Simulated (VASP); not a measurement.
**Sn5Se4S6: single point with PBE+D3(BJ)**

Crystal: Sn5Se4S6.

```
Sn Se S
1.0
    -0.00089    0.01079   -5.91189
     0.00014   -6.47028    0.01165
    -9.34230    3.23534   -0.00722
Sn Se S
5 4 6
Direct
  0.00127 0.80314 0.59988
  0.00292 0.40373 0.80299
  0.00194 0.60216 0.19721
  0.00545 0.19368 0.40018
  0.00474 0.99738 0.99973
  0.73065 0.46529 0.60093
  0.72827 0.06613 0.80012
  0.73150 0.26451 0.19969
  0.27641 0.53515 0.39975
  0.75669 0.86556 0.39755
  0.75491 0.66788 0.00198
  0.25067 0.13453 0.60201
  0.25093 0.33344 0.99795
  0.25311 0.93226 0.19820
  0.25053 0.73518 0.80183
```

- Program: VASP 6.6.1
- Task: single point
- Functional: PBE
- Dispersion: D3(BJ)
- Potentials or basis: VASP PAW PBE potentials, release 64 (Sn_d, Se, S)
- Cutoff: 520 eV
- k mesh: 6 × 6 × 4
- Occupations: gaussian, width 0.02 eV
- Spin: no spin polarisation
- Dipole correction: no
- Further INCAR settings: LREAL = Auto; ALGO = Normal; EDIFF = 1e-07; NBANDS = 78

| Quantity | Value |
| --- | --- |
| Pressure | 0.0 GPa |
| Largest force | 0.027 eV/Å |
| Band gap on the k mesh | 0.89 eV (least direct gap 1.20 eV) |
| Dispersion energy per atom | -0.342 eV |

Forces in eV/Å, atoms in the order of the input:
```
Sn   0.002 -0.013  0.004
Sn  -0.004  0.001 -0.006
Sn   0.003 -0.017  0.000
Sn  -0.003  0.026 -0.007
Sn   0.002  0.008 -0.007
Se   0.000  0.004  0.012
Se   0.001  0.006  0.015
Se   0.000 -0.005  0.012
Se   0.000 -0.008 -0.019
S    0.000 -0.003 -0.008
S   -0.002  0.000 -0.007
S    0.001 -0.001  0.002
S    0.002 -0.001  0.002
S    0.001 -0.001  0.004
S   -0.004  0.002  0.003
```

Levels at points of the mesh, in eV from the valence-band top:
| k point | band 63 | band 64 | band 65 | band 66 | band 67 | band 68 |
| --- | --- | --- | --- | --- | --- | --- |
| (0.00, 0.00, 0.00) | -0.44 | -0.43 | -0.09 | 1.26 | 1.50 | 1.50 |
| (0.50, 0.00, 0.00) | -0.44 | -0.24 | -0.22 | 2.04 | 2.12 | 2.19 |
| (0.00, 0.50, 0.00) | -0.36 | -0.32 | -0.11 | 1.32 | 1.77 | 1.78 |
| (0.50, 0.50, 0.00) | -0.74 | -0.69 | -0.63 | 1.00 | 1.65 | 1.67 |
| (0.00, 0.00, 0.50) | -0.38 | -0.14 | 0.00 | 1.32 | 1.40 | 1.46 |
| (0.50, 0.00, 0.50) | -0.52 | -0.37 | -0.29 | 0.99 | 2.34 | 2.41 |
| (0.00, 0.50, 0.50) | -0.38 | -0.37 | -0.08 | 1.35 | 1.75 | 1.77 |
| (0.50, 0.50, 0.50) | -0.77 | -0.72 | -0.60 | 1.00 | 1.62 | 1.70 |

Wall time 15 min on 4 MPI ranks on Intel(R) Xeon(R) 6975P-C (Granite Rapids) (shared host), peak memory 1.3 GiB a rank.

Caveat: spin-orbit coupling is left out, which moves the levels of the heavy elements. A k mesh can miss the band edges.
